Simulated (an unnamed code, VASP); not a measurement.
**ZnSiP2: VASP beside the unnamed code**

Contents of INCAR:

```
SYSTEM = ZnSiP2
ALGO = Normal
EDIFF = 1E-6
ENCUT = 500
GGA = PE
GGA_COMPAT = .False.
ISIF = 2
ISMEAR = -1
LASPH = .True.
LCHARG = .False.
LREAL = .False.
LWAVE = .False.
NBANDS = 36
NELM = 120
PREC = Accurate
SIGMA = 0.05
```

File KPOINTS:

```
k-points
0
Gamma
  7 7 7
  0 0 0
```

Contents of POSCAR:

```
ZnSiP2
1.0
   -2.6867032364      2.6867032364      5.2300306318
    2.6867032364     -2.6867032364      5.2300306318
    2.6867032364      2.6867032364     -5.2300306318
Zn P Si
2 4 2
Direct
    0.7500000000      0.2500000000      0.5000000000
    0.0000000000      0.0000000000      0.0000000000
    0.1423012000      0.6250000000      0.0173012000
    0.6076988000      0.1250000000      0.9826988000
    0.8750000000      0.8576988000      0.4826988000
    0.3750000000      0.3923012000      0.5173012000
    0.2500000000      0.7500000000      0.5000000000
    0.5000000000      0.5000000000      0.0000000000
```

The input input.yaml:

```yaml
crystal:
  lattice:
    - [-2.6867032364, 2.6867032364, 5.2300306318]
    - [2.6867032364, -2.6867032364, 5.2300306318]
    - [2.6867032364, 2.6867032364, -5.2300306318]
  atoms:
    - { symbol: Zn, position: [0.75, 0.25, 0.5] }
    - { symbol: Zn, position: [0.0, 0.0, 0.0] }
    - { symbol: P, position: [0.1423012, 0.625, 0.0173012] }
    - { symbol: P, position: [0.6076988, 0.125, 0.9826988] }
    - { symbol: P, position: [0.875, 0.8576988, 0.4826988] }
    - { symbol: P, position: [0.375, 0.3923012, 0.5173012] }
    - { symbol: Si, position: [0.25, 0.75, 0.5] }
    - { symbol: Si, position: [0.5, 0.5, 0.0] }
kpoints:
  mp_grid: { grid: [7, 7, 7] }
  band_path:
    path:
      - [0.0, 0.0, 0.0]
      - [0.0, 0.0, 0.5]
      - [-0.1319474302, 0.1319474302, 0.5]
      - [-0.3159737151, 0.3159737151, 0.3159737151]
      - [0.0, 0.0, 0.0]
      - [0.5, 0.5, -0.5]
      - [0.3159737151, 0.6840262849, -0.3159737151]
      - [0.0, 0.5, 0.0]
    npoints: 12
scf:
  occupations: { method: fermi_dirac, width: 0.05 }
hamiltonian:
  xc: pbe
  pseudopotentials: { kind: all_electron, lapw: { basis_error: 0.002 } }
output:
  forces: true
  stress: true
  eigenvalues: true
```

Alike in both runs: functional PBE; k mesh 7 × 7 × 7; occupations fermi-dirac, width 0.05 eV; no spin polarisation.

|  | VASP | unnamed code |
| --- | --- | --- |
| version | VASP 6.6.1 | unnamed code |
| potentials or method | VASP PAW PBE potentials, release 64 (Zn, P, Si), cutoff 500 eV | all-electron LAPW, scalar-relativistic |
| task | single point | band structure |

```csv
,VASP,unnamed code,unnamed code less VASP
gap on the k mesh at the Fermi level (eV),1.32,1.31,-0.002
least direct gap on the mesh (eV),1.32,1.31,-0.002
pressure (GPa),2.2,2.2,0.00
"traceless stress, the component that is largest in VASP (GPa)",-0.06,-0.05,+0.006
rms of the force components (eV/Å),0.009,0.023,+0.0138
```

Atom by atom the forces differ by 0.014 eV/Å (rms over components). The unnamed code ran all-electron here, and VASP with PAW potentials.

Cost of the runs:

|  | VASP | unnamed code |
| --- | --- | --- |
| wall time | not given | 89 s |
| run on | 1 core | 4 threads |
| processor | Intel Xeon 6975P-C (Granite Rapids) | Arm Neoverse V1 |
| launch command | `mpirun -np 1 vasp_std > vasp.out` | `dft run input.yaml --threads 4 --pin off --max-ram 12288MiB --backend cpu --events-out ev --progress --plain --runs-dir out` |

Each time is that of a single run on a host shared with other jobs, which can slow it. A time includes anything else that the run computed. The unnamed code was a development build. These times show the scale of the cost.
